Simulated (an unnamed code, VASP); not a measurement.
**Two plane-wave programs on SiO2**

```xyz
6
Lattice="4.1847 0.0000 0.0000 0.0000 4.1847 0.0000 0.0000 0.0000 2.6685" Properties=species:S:1:pos:R:3 pbc="T T T"
Si    0.0000    0.0000    0.0000
Si    2.0923    2.0923    1.3342
O     1.2809    1.2809    0.0000
O     2.9037    2.9037    0.0000
O     0.8114    3.3732    1.3342
O     3.3732    0.8114    1.3342
```

Alike in both runs: functional r2SCAN; k mesh 6 × 6 × 8; occupations gaussian, width 0.02 eV; no spin polarisation.

The unnamed code relaxed the structure, and its values are those at the end. VASP's run is a single point on that final structure, the one shown.

```csv
,VASP,unnamed code
version,VASP 6.6.1,unnamed code
potentials or method,"VASP PAW PBE potentials, release 64 (Si, O)","scalar-relativistic, plane waves, PAW"
plane-wave cutoff (eV),660,500
valence electrons in the cell,32,32
```

```csv
,VASP,unnamed code,unnamed code less VASP
gap on the k mesh at the Fermi level (eV),6.52,6.53,+0.010
least direct gap on the mesh (eV),6.52,6.53,+0.010
pressure (GPa),0.0,0.0,-0.01
rms of the force components (eV/Å),0.009,0.000,-0.0091
```

VASP's potentials were made for PBE, not for r2SCAN.

Time and hardware:

|  | unnamed code | VASP |
| --- | --- | --- |
| wall time | 10 s | not given |
| run on | 2 threads | 1 core |
| processor | AMD EPYC 7R13 (Zen 3) | AMD EPYC 7R13 (Zen 3) |
| launch command | `dft run input.yaml --threads 2 --pin off --max-ram 22528MiB --backend cpu --events-out ev --progress --plain --runs-dir out` | `mpirun -np 1 vasp_std > vasp.out` |

Each time is that of a single run on a host shared with other jobs, which can slow it. The unnamed code's time covers its whole relaxation, of 5 steps. The unnamed code was a development build.
